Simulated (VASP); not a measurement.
# Cs (Fm-3m) in VASP: settings compared

The runs below take Cs through single point, with LDA, PBEsol.

Everything below comes from runs of VASP 6.6.1. Logs are shortened: lines on timing, memory, paths and dates and some standing lists are left out, and cuts for length are marked.

## Step 1: The cell of the first run

It takes space group Fm-3m (No. 225, cubic). The conventional cell has a = 7.757 Å, b = 7.757 Å, c = 7.757 Å, α = 90.00°, β = 90.00°, γ = 90.00°.

This isn't the form of Cs at room conditions, which is bcc.

## Step 2: Single point, LDA

INCAR reads:

```
SYSTEM = Cs
PREC = Accurate
ENCUT = 520
EDIFF = 1E-7
ISMEAR = -1
SIGMA = 0.05
LREAL = .False.
LASPH = .True.
NELM = 80
ALGO = Normal
ISIF = 2
LWAVE = .False.
LCHARG = .False.
NBANDS = 10
```

KPOINTS reads:

```
regular mesh
0
Gamma
  12 12 12
  0 0 0
```

POSCAR reads:

```
Cs
1.0
    0.0000000000      3.8784308267      3.8784308267
    3.8784308267      0.0000000000      3.8784308267
    3.8784308267      3.8784308267      0.0000000000
Cs
1
Direct
    0.0000000000      0.0000000000      0.0000000000
```

Potentials or basis: VASP PAW LDA potentials, release 64 (Cs_sv).

On the command line:

```sh
cat potpaw_LDA.64/Cs_sv/POTCAR > POTCAR
mpirun -np 1 vasp_std > vasp.out
```

OUTCAR:

```text
SYSTEM = Cs
   PREC = Accurate
   ENCUT = 520
   EDIFF = 1E-7
   ISMEAR = -1
   LREAL = .False.
   LASPH = .True.
   NELM = 80
   ISIF = 2

 ion  position               nearest neighbor table
   1  0.000  0.000  0.000-

  LATTYP: Found a face centered cubic cell.
 ALAT       =     7.7568616534

  Lattice vectors:

 A1 = (   0.0000000000,   3.8784308267,   3.8784308267)
 A2 = (   3.8784308267,   0.0000000000,   3.8784308267)
 A3 = (   3.8784308267,   3.8784308267,   0.0000000000)

Analysis of symmetry for initial positions (statically):
=====================================================================
 Subroutine PRICEL returns:
 Original cell was already a primitive cell.

 Routine SETGRP: Setting up the symmetry group for a
 face centered cubic supercell.

 Subroutine GETGRP returns: Found 48 space group operations
 (whereof 48 operations were pure point group operations)
 out of a pool of 48 trial point group operations.

The static configuration has the point symmetry O_h .

Analysis of symmetry for dynamics (positions and initial velocities):
=====================================================================
 Subroutine PRICEL returns:
 Original cell was already a primitive cell.

 Routine SETGRP: Setting up the symmetry group for a
 face centered cubic supercell.

 Subroutine GETGRP returns: Found 48 space group operations
 (whereof 48 operations were pure point group operations)
 out of a pool of 48 trial point group operations.

The dynamic configuration has the point symmetry O_h .

 Subroutine INISYM returns: Found 48 space group operations
 (whereof 48 operations are pure point group operations),
 and found     1 'primitive' translations

----------------------------------------------------------------------------------------

                                     Primitive cell

  volume of cell :     116.6805

  direct lattice vectors                    reciprocal lattice vectors
     0.000000000  3.878430827  3.878430827    -0.128918117  0.128918117  0.128918117
     3.878430827  0.000000000  3.878430827     0.128918117 -0.128918117  0.128918117
     3.878430827  3.878430827  0.000000000     0.128918117  0.128918117 -0.128918117

  length of vectors
     5.484929476  5.484929476  5.484929476     0.223292729  0.223292729  0.223292729

  position of ions in fractional coordinates (direct lattice)
     0.000000000  0.000000000  0.000000000

  ion indices of the primitive-cell ions
   primitive index   ion index
                 1           1

----------------------------------------------------------------------------------------

 KPOINTS: regular mesh

Automatic generation of k-mesh.
 Grid dimensions read from file:
 generate k-points for:   12   12   12

 Generating k-lattice:

  Cartesian coordinates                     Fractional coordinates (reciprocal lattice)
    -0.010743176  0.010743176  0.010743176     0.083333333  0.000000000  0.000000000
     0.010743176 -0.010743176  0.010743176     0.000000000  0.083333333  0.000000000
     0.010743176  0.010743176 -0.010743176     0.000000000  0.000000000  0.083333333

  Length of vectors
     0.018607727  0.018607727  0.018607727

  Shift w.r.t. Gamma in fractional coordinates (k-lattice)
     0.000000000  0.000000000  0.000000000

 Subroutine IBZKPT returns following result:
 ===========================================

 Found     72 irreducible k-points:

 Following reciprocal coordinates:
            Coordinates               Weight
  0.000000  0.000000  0.000000      1.000000
  0.083333  0.000000  0.000000      8.000000
  0.166667  0.000000  0.000000      8.000000
  0.250000  0.000000  0.000000      8.000000
  0.333333  0.000000  0.000000      8.000000
  0.416667  0.000000  0.000000      8.000000
[... 16 lines left out ...]
  0.500000  0.166667  0.000000     24.000000
 -0.416667  0.166667  0.000000     24.000000
 [... further k-points ...]
   k-points           NKPTS =     72   k-points in BZ     NKDIM =     72   number of bands    NBANDS=     10
   number of dos      NEDOS =    301   number of ions     NIONS =      1
   total plane-waves  NPLWV =  74088
   dimension x,y,z NGX =    42 NGY =   42 NGZ =   42
   dimension x,y,z NGXF=    84 NGYF=   84 NGZF=   84
   ions per type =               1
   NGX,Y,Z   is equivalent  to a cutoff of  12.73, 12.73, 12.73 a.u.
   NGXF,Y,Z  is equivalent  to a cutoff of  25.46, 25.46, 25.46 a.u.
 SYSTEM =  Cs
   PREC   = accura    normal or accurate (medium, high low for compatibility)
   ISTART =      0    job   : 0-new  1-cont  2-samecut
   ICHARG =      2    charge: 1-file 2-atom 10-const
   ISPIN  =      1    spin polarized calculation?
   LNONCOLLINEAR =      F non collinear calculations
   LSORBIT =      F    spin-orbit coupling
   LASPH  =      T    aspherical Exc in radial PAW
   ENCUT  =  520.0 eV  38.22 Ry    6.18 a.u.  10.20 10.20 10.20*2*pi/ulx,y,z
   NELM   =     80;   NELMIN=  2; NELMDL= -5     # of ELM steps
   EDIFF  = 0.1E-06   stopping-criterion for ELM
   LREAL  =      F    real-space projection
   EDIFFG = 0.1E-05   stopping-criterion for IOM
   NSW    =      0    number of steps for IOM
   IBRION =     -1    ionic relax: 0-MD 1-quasi-New 2-CG
   NFREE  =      0    steps in history (QN), initial steepest desc. (CG)
   ISIF   =      2    stress and relaxation
   ISYM   =      2    0-nonsym 1-usesym 2-fastsym
   POTIM  = 0.5000    time-step for ionic-motion
   TEBEG  =    0.0;   TEEND  =   0.0 temperature during run
   PSTRESS=    0.0 pullay stress
   NELECT =       9.0000    total number of electrons
   NUPDOWN=      -1.0000    fix difference up-down
   EMIN   =  10.00;   EMAX   =-10.00  energy-range for DOS
   EFERMI =   0.00;   METHOD = LEGACY
   ISMEAR =    -1;   SIGMA  =   0.05  broadening in eV -4-tet -1-fermi 0-gaus
   EFERMI_NEDOS =   21; number of points for ismear=-14 and -15
   IALGO  =     38    algorithm
   IMIX   =      4    mixing-type and parameters
     AMIX     =   0.40;   BMIX     =  1.00
     AMIX_MAG =   1.60;   BMIX_MAG =  1.00
  volume/ion in A,a.u.               =     116.68       787.40
  Fermi-wavevector in a.u.,A,eV,Ry     =   0.696877  1.316907  6.607505  0.485638
  Thomas-Fermi vector in A             =   1.780049
   LORBIT       =      0    0 simple, 1 ext, 2 COOP (PROOUT), +10 PAW based schemes
   GGA     = CA    functional components
   LHFCALC =     F    Hartree Fock is set to
   AEXX    =    0.0000 exact exchange contribution
   IVDW    =     0    specifies the selected vdW correction
   LEPSILON=     F    determine dielectric tensor
   LRPA    =     F    only Hartree local field effects (RPA)
 non-spin polarized calculation
  energy-cutoff  :      520.00
  volume of cell :      116.68
 maximum number of plane-waves:      3164
 NGX is ok and might be reduce to    42
   NGX = 21   NGY = 21   NGZ = 21

 number of electron       8.9999999 magnetization

 Free energy of the ion-electron system (eV)
  ---------------------------------------------------
  ext. energy  EPLUGINS =         0.00000000
  ---------------------------------------------------
  free energy    TOTEN  =        -0.97371406 eV

  energy without entropy =       -0.96322140  energy(sigma->0) =       -0.96846773

 E-fermi :   0.2409     XC(G=0):  -5.5049

 val. band max:        0.2353581227   @ k =   0.5000   0.0833   0.0000
 cond. band min:       0.2416459959   @ k =   0.5000   0.2500   0.0833
 fundamental gap:      0.0062878731
 Fermi energy:         0.2409240267

 k-point     1 :       0.0000    0.0000    0.0000
  band No.  band energies     occupation
      1     -23.5771      2.00000
      2     -10.3160      2.00000
      3     -10.3160      2.00000
      4     -10.3160      2.00000
      5      -1.4188      2.00000
      6       2.6310      0.00000
      7       2.6310      0.00000
      8       2.6310      0.00000
      9       3.6847      0.00000
     10       3.6847      0.00000

 k-point     2 :       0.0833    0.0000    0.0000
  band No.  band energies     occupation
      1     -23.5767      2.00000
      2     -10.3251      2.00000
      3     -10.3172      2.00000
      4     -10.3172      2.00000
      5      -1.3464      2.00000
      6       2.4986      0.00000
      7       2.6656      0.00000
      8       2.6656      0.00000
      9       3.6228      0.00000
     10       3.6228      0.00000

 k-point     3 :       0.1667    0.0000    0.0000
  band No.  band energies     occupation
      1     -23.5756      2.00000
      2     -10.3500      2.00000
      3     -10.3206      2.00000
      4     -10.3206      2.00000
      5      -1.1365      2.00000
      6       2.1988      0.00000
      7       2.7312      0.00000
      8       2.7312      0.00000
      9       3.5331      0.00000
     10       3.5331      0.00000

 k-point     4 :       0.2500    0.0000    0.0000
  band No.  band energies     occupation
      1     -23.5742      2.00000
      2     -10.3835      2.00000
      3     -10.3251      2.00000
      4     -10.3251      2.00000
      5      -0.8110      2.00000
      6       1.8583      0.00000
      7       2.7207      0.00000
      8       2.7207      0.00000
      9       3.6108      0.00000
     10       3.6108      0.00000

 k-point     5 :       0.3333    0.0000    0.0000
  band No.  band energies     occupation
      1     -23.5728      2.00000
      2     -10.4163      2.00000
      3     -10.3297      2.00000
      4     -10.3297      2.00000
      5      -0.4109      2.00000
      6       1.5288      0.00000
      7       2.6250      0.00000
      8       2.6250      0.00000
      9       3.9012      0.00000
     10       3.9012      0.00000

 k-point     6 :       0.4167    0.0000    0.0000
  band No.  band energies     occupation
      1     -23.5717      2.00000
      2     -10.4401      2.00000
      3     -10.3330      2.00000
      4     -10.3330      2.00000
      5      -0.0133      1.98768
      6       1.2304      0.00000
      7       2.5365      0.00000
      8       2.5365      0.00000
      9       4.2715      0.00000
     10       4.2715      0.00000

 k-point     7 :       0.5000    0.0000    0.0000
  band No.  band energies     occupation
      1     -23.5713      2.00000
      2     -10.4487      2.00000
      3     -10.3343      2.00000
      4     -10.3343      2.00000
      5       0.1929      1.44662
      6       1.0708      0.00000
      7       2.5032      0.00000
      8       2.5032      0.00000
      9       4.4733      0.00000
     10       4.4783      0.00000

 k-point     8 :       0.0833    0.0833    0.0000
  band No.  band energies     occupation
      1     -23.5766      2.00000
      2     -10.3249      2.00000
      3     -10.3192      2.00000
      4     -10.3192      2.00000
      5      -1.3224      2.00000
      6       2.4685      0.00000
      7       2.6758      0.00000
      8       2.6758      0.00000
      9       3.4665      0.00000
     10       3.7266      0.00000

 k-point     9 :       0.1667    0.0833    0.0000
  band No.  band energies     occupation
      1     -23.5757      2.00000
      2     -10.3434      2.00000
      3     -10.3233      2.00000
      4     -10.3216      2.00000
      5      -1.1582      2.00000
      6       2.2447      0.00000
      7       2.7325      0.00000
      8       2.7363      0.00000
      9       3.2750      0.00000
     10       3.7346      0.00000
[... 118 lines left out ...]
 k-point    19 :       0.1667    0.1667    0.0000
  band No.  band energies     occupation
      1     -23.5752      2.00000
      2     -10.3490      2.00000
      3     -10.3282      2.00000
      4     -10.3282      2.00000
      5      -1.0429      2.00000
      6       2.1263      0.00000
      7       2.8137      0.00000
      8       2.8137      0.00000
      9       2.9547      0.00000
     10       3.8471      0.00000

 k-point    20 :       0.2500    0.1667    0.0000
  band No.  band energies     occupation
      1     -23.5741      2.00000
      2     -10.3705      2.00000
      3     -10.3338      2.00000
      4     -10.3330      2.00000
      5      -0.8013      2.00000
      6       1.9169      0.00000
      7       2.5902      0.00000
      8       2.8912      0.00000
      9       3.0508      0.00000
     10       3.9349      0.00000

 k-point    21 :       0.3333    0.1667    0.0000
  band No.  band energies     occupation
      1     -23.5728      2.00000
      2     -10.3975      2.00000
      3     -10.3392      2.00000
      4     -10.3388      2.00000
      5      -0.4565      2.00000
      6       1.6779      0.00000
      7       2.3188      0.00000
      8       2.8853      0.00000
      9       3.3532      0.00000
     10       4.1306      0.00000

 k-point    22 :       0.4167    0.1667    0.0000
  band No.  band energies     occupation
      1     -23.5716      2.00000
      2     -10.4212      2.00000
      3     -10.3468      2.00000
      4     -10.3417      2.00000
      5      -0.0489      1.99394
      6       1.4107      0.00000
      7       2.1633      0.00000
      8       2.8105      0.00000
      9       3.7027      0.00000
     10       4.4123      0.00000

 k-point    23 :       0.5000    0.1667    0.0000
  band No.  band energies     occupation
      1     -23.5709      2.00000
      2     -10.4352      2.00000
      3     -10.3539      2.00000
      4     -10.3419      2.00000
      5       0.3415      0.23590
      6       1.1366      0.00000
      7       2.1052      0.00000
      8       2.7375      0.00000
      9       3.9274      0.00000
     10       4.5098      0.00000

 k-point    24 :      -0.4167    0.1667    0.0000
  band No.  band energies     occupation
      1     -23.5708      2.00000
      2     -10.4364      2.00000
      3     -10.3583      2.00000
      4     -10.3391      2.00000
      5       0.4344      0.04089
      6       1.0807      0.00000
      7       2.0755      0.00000
      8       2.7119      0.00000
      9       4.0502      0.00000
     10       4.2078      0.00000

 [... further k-points ...]
[... 5 lines left out ...]
  --------------------------------------------------------------------------------------
  -------------------------------------------------------------------------------------
  Total       -0.2541062     -0.2541062     -0.2541062     -0.0000000     -0.0000000     -0.0000000
  in kB       -3.4892149     -3.4892149     -3.4892149     -0.0000000     -0.0000000     -0.0000000
  external PRESSURE =      -3.4892149 kB  Pullay stress =       0.0000000 kB

 VOLUME and BASIS-vectors are now :
 -----------------------------------------------------------------------------
  energy-cutoff  :      520.00
  volume of cell :      116.68
      direct lattice vectors                 reciprocal lattice vectors
     0.000000000  3.878430827  3.878430827    -0.128918117  0.128918117  0.128918117
     3.878430827  0.000000000  3.878430827     0.128918117 -0.128918117  0.128918117
     3.878430827  3.878430827  0.000000000     0.128918117  0.128918117 -0.128918117

 POSITION                                       TOTAL-FORCE (eV/Angst)
 -----------------------------------------------------------------------------------
      0.00000      0.00000      0.00000         0.000000      0.000000      0.000000
 -----------------------------------------------------------------------------------
    total drift:                                0.000000     -0.000000     -0.000000

  FREE ENERGIE OF THE ION-ELECTRON SYSTEM (eV)
  ---------------------------------------------------
  free  energy   TOTEN  =        -0.9737140587 eV

  energy  without entropy=       -0.9632214048  energy(sigma->0) =       -0.96846773
```

Run time: 35 s. Hardware: 1 thread of Intel Xeon 6975P-C (Granite Rapids), shared host; peak memory 0.24 GiB.

Results:

```yaml
Free_energy: -0.9737 eV
Pressure: -0.3 GPa
Band_gap_on_the_k_mesh: zero (an odd number of electrons rules out a gap without spin polarisation)
```

Caveat: spin-orbit coupling is left out, which moves the levels of the heavy elements.

## Step 3: Single point, PBEsol

INCAR reads:

```
PREC     = Accurate       # precision mode
ENCUT    = 520            # plane-wave cutoff, eV
EDIFF    = 1E-6           # SCF threshold, eV
ISMEAR   = -1             # smearing method
SIGMA    = 0.05           # smearing width, eV
LREAL    = F              # projectors in reciprocal space
LASPH    = T              # aspherical terms in the spheres
NELM     = 100            # most SCF steps
ALGO     = Normal         # electronic algorithm
ISIF     = 2              # what is computed and relaxed
LWAVE    = F              # write WAVECAR
LCHARG   = F              # write CHGCAR
GGA      = PS             # functional
NBANDS   = 10             # bands
```

KPOINTS reads:

```
Automatic mesh
0
Gamma
  12 12 12
```

POSCAR is that of step 2.

Potentials or basis: VASP PAW PBE potentials, release 64 (Cs_sv).

On the command line:

```sh
cat potpaw_PBE.64/Cs_sv/POTCAR > POTCAR
mpirun -np 1 vasp_std > vasp.out
```

It took 29 s on 1 thread of Intel Xeon 6975P-C (Granite Rapids), shared host; peak memory 0.28 GiB.

Results (log left out):

* Free energy: -0.9447 eV
* Pressure: -0.1 GPa
* Band gap on the k mesh: zero (an odd number of electrons rules out a gap without spin polarisation)

Levels at points of the mesh, in eV from the Fermi level:
```tsv
k point	band 1	band 2	band 3	band 4	band 5	band 6	band 7	band 8	band 9	band 10
(0.00, 0.00, 0.00)	-23.84	-10.56	-10.56	-10.56	-1.66	2.46	2.46	2.46	3.54	3.54
(0.50, 0.00, 0.00)	-23.83	-10.69	-10.58	-10.58	-0.02	0.76	2.32	2.32	4.33	4.37
(0.50, 0.50, 0.00)	-23.83	-10.69	-10.61	-10.61	0.29	1.06	1.42	3.98	3.98	4.29
```

Caveat: the PAW data sets were made with another functional, which shifts forces and pressure a little; spin-orbit coupling is left out, which moves the levels of the heavy elements.
